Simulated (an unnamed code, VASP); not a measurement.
# Two plane-wave programs on Tl

INCAR

```
ALGO = Normal ; EDIFF = 1E-7
EDIFFG = -0.01 ; ENCUT = 600
GGA = RP ; IBRION = 2
ISIF = 3 ; ISMEAR = -1
LASPH = T ; LCHARG = F
LREAL = F ; LWAVE = F
NELM = 100 ; NSW = 80
PREC = Accurate ; SIGMA = 0.1
```

The input KPOINTS:

```
k-points
0
Gamma
  10 10 10
```

The input POSCAR:

```
Tl
1.0
    3.1168762379      0.0000000000      0.0000000000
    0.0000000000      3.1168762379      0.0000000000
    0.0000000000      0.0000000000      3.1168762379
Tl
1
Direct
    0.0000000000      0.0000000000      0.0000000000
```

Input for the unnamed code:

```yaml
crystal:
  lattice:
    - [3.1168762379, 0.0, 0.0]
    - [0.0, 3.1168762379, 0.0]
    - [0.0, 0.0, 3.1168762379]
  atoms:
    - { symbol: Tl, position: [0.0, 0.0, 0.0] }
hamiltonian:
  xc: rpbe
  pseudopotentials:
    kind: paw
    paw:
      Tl: "pseudopotentials/Tl.paw"
basis:
  ecutwfc: 420
  fft_grid_basis: typed
kpoints:
  mp_grid: { grid: [10, 10, 10], shift: [0, 0, 0] }
magnetization:
  spin_polarized: false
scf:
  occupations: { method: fermi_dirac, width: 0.1 }
relax:
  max_steps: 60
  f_tol: 0.01
  cell: {}
output:
  write_density: true
  write_potential: true
  elf: true
  volumetric_format: npy
```

Alike in both runs: task relaxation of cell and atoms; functional RPBE; k mesh 10 × 10 × 10; occupations fermi-dirac, width 0.1 eV; no spin polarisation.

|  | VASP | unnamed code |
| --- | --- | --- |
| version | VASP 6.6.1 | unnamed code |
| potentials or method | VASP PAW PBE potentials, release 64 (Tl_d), cutoff 600 eV | plane waves (420 eV) with PAW, scalar-relativistic |
| valence electrons in the cell | 13 | 13 |

|  | VASP | unnamed code | unnamed code less VASP |
| --- | --- | --- | --- |
| relaxed volume (Å³/atom) | 37.07 | 37.14 | +0.068 |
| relaxed cell length with the largest relative difference (Å) | 3.334 | 3.336 | +0.0020 |

VASP's potentials were made for PBE, not for RPBE.

Spin-orbit coupling is off throughout. Noted on VASP's run: the volume moved by over 15 %.
